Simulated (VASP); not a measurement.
# ScAsSe4 (P2/m) in VASP: single point with PBE

Aim: the single point of ScAsSe4 with PBE.

All numbers are computed with VASP 6.6.1; they aren't measurements. Logs are shortened: lines on timing, memory, paths and dates and some standing lists are left out, and cuts for length are marked.

**1. The cell of the first run**

Symmetry: P2/m, No. 10, monoclinic system. Conventional cell: a = 5.911 Å, b = 4.053 Å, c = 6.096 Å, α = 90.00°, β = 92.31°, γ = 90.00°. Within 3.5 Å of Sc (site symmetry 2/m) lie 6 Se at 2.67 to 2.80 Å. As (site symmetry 2/m) has 6 Se at 2.73 to 2.76 Å within 3.6 Å. Within 3.5 Å of Se (site symmetry m) lie 2 Sc at 2.67 Å and 1 As at 2.73 Å and 2 Se at 2.89 to 3.47 Å. Within 3.4 Å of Se (site symmetry m) lie 1 Se at 2.58 Å and 2 As at 2.76 Å and 1 Sc at 2.80 Å.

The cell was generated, and may not be a known phase.

**2. Single point, PBE**

Input file INCAR:

```
SYSTEM = ScAsSe4
PREC     = Accurate       ! precision mode
ENCUT    = 500            ! plane-wave cutoff, eV
EDIFF    = 1E-6           ! SCF threshold, eV
ISMEAR   = 0              ! smearing method
SIGMA    = 0.15           ! smearing width, eV
LREAL    = .False.        ! projectors in reciprocal space
LASPH    = .True.         ! aspherical terms in the spheres
NELM     = 120            ! most SCF steps
ALGO     = Normal         ! electronic algorithm
ISIF     = 2              ! what is computed and relaxed
LWAVE    = .False.        ! write WAVECAR
LCHARG   = .False.        ! write CHGCAR
GGA      = PE             ! functional
NBANDS   = 29             ! bands
GGA_COMPAT= .False.
```

Input file KPOINTS:

```
Automatic mesh
0
Gamma
  2 3 2
  0 0 0
```

Input file POSCAR:

```
ScAsSe4
1.0
    6.0962722422      0.0000000000      0.0145571025
    0.0000000000      4.0533397688      0.0000000000
   -0.2519702411      0.0000000000      5.9055529552
Sc As Se
1 1 4
Direct
    0.5000000000      0.5000000000      0.5000000000
    0.0000000000      0.0000000000      0.0000000000
    0.5966094860      0.0000000000      0.7803382038
    0.9083575457      0.5000000000      0.2993146935
    0.0916424543      0.5000000000      0.7006853065
    0.4033905140      0.0000000000      0.2196617962
```

Potentials or basis: VASP PAW PBE potentials, release 64 (Sc_sv, As, Se).

Started as:

```console
$ cat potpaw_PBE.64/Sc_sv/POTCAR potpaw_PBE.64/As/POTCAR potpaw_PBE.64/Se/POTCAR > POTCAR
$ mpirun -np 1 vasp_std > vasp.out
```

OUTCAR:

```text
SYSTEM = ScAsSe4
   PREC = Accurate
   ENCUT = 500
   EDIFF = 1E-6
   ISMEAR = 0
   LREAL = .False.
   LASPH = .True.
   NELM = 120
   ISIF = 2
   GGA = PE

 ion  position               nearest neighbor table
   1  0.500  0.500  0.500-   3 2.67   6 2.67   3 2.67   6 2.67   5 2.80   4 2.80
   2  0.000  0.000  0.000-   3 2.73   6 2.73   5 2.76   4 2.76   4 2.76   5 2.76
   3  0.597  0.000  0.780-   1 2.67   1 2.67   2 2.73
   4  0.908  0.500  0.299-   5 2.58   2 2.76   2 2.76   1 2.80
   5  0.092  0.500  0.701-   4 2.58   2 2.76   2 2.76   1 2.80
   6  0.403  0.000  0.220-   1 2.67   1 2.67   2 2.73

  LATTYP: Found a simple monoclinic cell.
 ALAT       =     5.9109258758
 B/A-ratio  =     0.6857368632
 C/A-ratio  =     1.0313595113
 COS(beta)  =    -0.0402420667

  Lattice vectors:

 A1 = (  -0.2519702411,   0.0000000000,   5.9055529552)
 A2 = (   0.0000000000,  -4.0533397688,   0.0000000000)
 A3 = (   6.0962722422,   0.0000000000,   0.0145571025)

Analysis of symmetry for initial positions (statically):
=====================================================================
 Subroutine PRICEL returns:
 Original cell was already a primitive cell.

 Routine SETGRP: Setting up the symmetry group for a
 simple monoclinic supercell.

 Subroutine GETGRP returns: Found  4 space group operations
 (whereof  4 operations were pure point group operations)
 out of a pool of  4 trial point group operations.

The static configuration has the point symmetry C_2h.

Analysis of symmetry for dynamics (positions and initial velocities):
=====================================================================
 Subroutine PRICEL returns:
 Original cell was already a primitive cell.

 Routine SETGRP: Setting up the symmetry group for a
 simple monoclinic supercell.

 Subroutine GETGRP returns: Found  4 space group operations
 (whereof  4 operations were pure point group operations)
 out of a pool of  4 trial point group operations.

The dynamic configuration has the point symmetry C_2h.

 Subroutine INISYM returns: Found  4 space group operations
 (whereof  4 operations are pure point group operations),
 and found     1 'primitive' translations

----------------------------------------------------------------------------------------

                                     Primitive cell

  volume of cell :     145.9426
[... 80 lines left out ...]
   EDIFF  = 0.1E-05   stopping-criterion for ELM
   LREAL  =      F    real-space projection
   EDIFFG = 0.1E-04   stopping-criterion for IOM
   NSW    =      0    number of steps for IOM
   IBRION =     -1    ionic relax: 0-MD 1-quasi-New 2-CG
   NFREE  =      0    steps in history (QN), initial steepest desc. (CG)
   ISIF   =      2    stress and relaxation
   ISYM   =      2    0-nonsym 1-usesym 2-fastsym
   POTIM  = 0.5000    time-step for ionic-motion
   TEBEG  =    0.0;   TEEND  =   0.0 temperature during run
   PSTRESS=    0.0 pullay stress
   NELECT =      40.0000    total number of electrons
   NUPDOWN=      -1.0000    fix difference up-down
   EMIN   =  10.00;   EMAX   =-10.00  energy-range for DOS
   EFERMI =   0.00;   METHOD = LEGACY
   ISMEAR =     0;   SIGMA  =   0.15  broadening in eV -4-tet -1-fermi 0-gaus
   EFERMI_NEDOS =   21; number of points for ismear=-14 and -15
   IALGO  =     38    algorithm
   IMIX   =      4    mixing-type and parameters
     AMIX     =   0.40;   BMIX     =  1.00
     AMIX_MAG =   1.60;   BMIX_MAG =  1.00
  volume/ion in A,a.u.               =      24.32       164.14
  Fermi-wavevector in a.u.,A,eV,Ry     =   1.063410  2.009554 15.386026  1.130841
  Thomas-Fermi vector in A             =   2.198894
   LORBIT       =      0    0 simple, 1 ext, 2 COOP (PROOUT), +10 PAW based schemes
   GGA     = PE    functional components
   LHFCALC =     F    Hartree Fock is set to
   AEXX    =    0.0000 exact exchange contribution
   IVDW    =     0    specifies the selected vdW correction
   LEPSILON=     F    determine dielectric tensor
   LRPA    =     F    only Hartree local field effects (RPA)
 non-spin polarized calculation
 Gauss-broadening in eV      SIGMA  =   0.15
  energy-cutoff  :      500.00
  volume of cell :      145.94
 maximum number of plane-waves:      3716
 NGX is ok and might be reduce to    48
   NGX = 23   NGY = 15   NGZ = 21

 number of electron      40.0000001 magnetization

 Free energy of the ion-electron system (eV)
  ---------------------------------------------------
  ext. energy  EPLUGINS =         0.00000000
  ---------------------------------------------------
  free energy    TOTEN  =       -28.25631687 eV

  energy without entropy =      -28.24488878  energy(sigma->0) =      -28.25060283

 E-fermi :   3.7388     XC(G=0):  -9.4661

 val. band max:        3.5799587355   @ k =   0.5000   0.3333   0.5000
 cond. band min:       3.8874816819   @ k =   0.5000   0.3333  -0.0000
 fundamental gap:      0.3075229464
 Fermi energy:         3.7388233060

 k-point     1 :       0.0000    0.0000    0.0000
  band No.  band energies     occupation
      1     -46.1605      2.00000
      2     -24.8588      2.00000
      3     -24.7594      2.00000
      4     -24.7327      2.00000
      5     -11.0906      2.00000
      6      -9.2643      2.00000
[... 245 lines left out ...]
     28       7.6216      0.00000
     29       7.6952      0.00000

------------------------ aborting loop because EDIFF is reached ----------------------------------------

  FORCE on cell =-STRESS in cart. coord.  units (eV):
  Direction    XX          YY          ZZ          XY          YZ          ZX
  --------------------------------------------------------------------------------------
  -------------------------------------------------------------------------------------
  Total        0.0800280      0.0932404      0.0855255      0.0000000      0.0000000      0.0330854
  in kB        0.8785583      1.0236058      0.9389104      0.0000000      0.0000000      0.3632154
  external PRESSURE =       0.9470248 kB  Pullay stress =       0.0000000 kB

 VOLUME and BASIS-vectors are now :
 -----------------------------------------------------------------------------
  energy-cutoff  :      500.00
  volume of cell :      145.94
      direct lattice vectors                 reciprocal lattice vectors
     6.096272242  0.000000000  0.014557103     0.164017959  0.000000000  0.006998099
     0.000000000  4.053339769  0.000000000     0.000000000  0.246710135  0.000000000
    -0.251970241  0.000000000  5.905552955    -0.000404302  0.000000000  0.169314903

 POSITION                                       TOTAL-FORCE (eV/Angst)
 -----------------------------------------------------------------------------------
      2.92215      2.02667      2.96006        -0.000000     -0.000000      0.000000
      0.00000      0.00000      0.00000        -0.000000     -0.000000      0.000000
      3.44047      0.00000      4.61701        -0.001857     -0.000000      0.016866
      5.46218      2.02667      1.78084         0.005438     -0.000000      0.001726
      0.38213      2.02667      4.13927        -0.005438      0.000000     -0.001726
      2.40383      0.00000      1.30310         0.001857     -0.000000     -0.016866
 -----------------------------------------------------------------------------------
    total drift:                                0.000000     -0.000000     -0.000000

  FREE ENERGIE OF THE ION-ELECTRON SYSTEM (eV)
  ---------------------------------------------------
  free  energy   TOTEN  =       -28.2563168729 eV

  energy  without entropy=      -28.2448887831  energy(sigma->0) =      -28.25060283
```

stdout:

```text
POSCAR found type information on POSCAR ScAsSe
 POSCAR found :  3 types and       6 ions
 scaLAPACK will be used
 LDA part: xc-table for (Slater+PW92), standard interpolation
 POSCAR, INCAR and KPOINTS ok, starting setup
 FFT: planning ... GRIDC
 FFT: planning ... GRID_SOFT
 FFT: planning ... GRID
 WAVECAR not read
 entering main loop
```

Run time: 63 s. Hardware: 1 thread of Intel Xeon 8481C, shared host; peak memory 0.25 GiB.

What came out:

```yaml
Free_energy: -28.2563 eV
Pressure: 0.1 GPa
Largest_force: 0.017 eV/Å
Band_gap_on_the_k_mesh: zero (bands 20 and 21 overlap by 0.31 eV)
```

Forces in eV/Å, atoms in the order of the input:
```
Sc   0.000  0.000  0.000
As   0.000  0.000  0.000
Se  -0.002  0.000  0.017
Se   0.005  0.000  0.002
Se  -0.005  0.000 -0.002
Se   0.002  0.000 -0.017
```

Caveat: the k points lie up to 0.53 Å⁻¹ apart.

The gap in the log of VASP goes by the Fermi energy; the results here count the filled bands.